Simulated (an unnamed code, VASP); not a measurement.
# MoS2 in VASP and in the unnamed code

```
Mo S
1.0
     3.11828    0.00000    0.00000
    -1.55914    2.70051    0.00000
     0.00000    0.00000   12.12883
Mo S
2 4
Direct
  0.33333 0.66667 0.25000
  0.66667 0.33333 0.75000
  0.33333 0.66667 0.62750
  0.66667 0.33333 0.12750
  0.33333 0.66667 0.87250
  0.66667 0.33333 0.37250
```

Change from the starting cell: volume scaled by 0.96, crystal datasets.

Alike in both runs: task electric field gradients; functional LDA; k mesh 10 × 10 × 3; occupations fermi-dirac, width 0.03 eV; no spin polarisation.

```csv
,VASP,unnamed code
version,VASP 6.6.1,unnamed code
potentials or method,"VASP PAW LDA potentials, release 64 (Mo_sv, S), cutoff 520 eV","all-electron PAW with datasets made for the crystal, scalar-relativistic"
```

|  | VASP | unnamed code | unnamed code less VASP |
| --- | --- | --- | --- |
| pressure (GPa) | 8.4 | 8.4 | -0.04 |
| traceless stress, the component that is largest in VASP (GPa) | 5.21 | 5.26 | +0.054 |
| rms of the force components (eV/Å) | 0.733 | 0.730 | -0.0027 |
| size of Vzz on the site where it differs most (V/Å²) | 101.8 | 98.2 | -3.59 |

LDA's correlation is that of Perdew and Zunger in VASP and of Perdew and Wang (1992) in the unnamed code. Atom by atom the forces differ by 0.003 eV/Å (rms over components). The unnamed code ran all-electron here, and VASP with PAW potentials.

Run times:

- unnamed code: 11 s of wall time on 2 threads of an Arm Neoverse V1, started by `dft run input.yaml --threads 2 --pin off --max-ram 8192MiB --backend cpu --events-out ev --progress --plain --runs-dir out`.

Each time is that of a single run on a host shared with other jobs, which can slow it. A run may also have computed things that aren't shown. The unnamed code was a development build. These times show the scale of the cost.
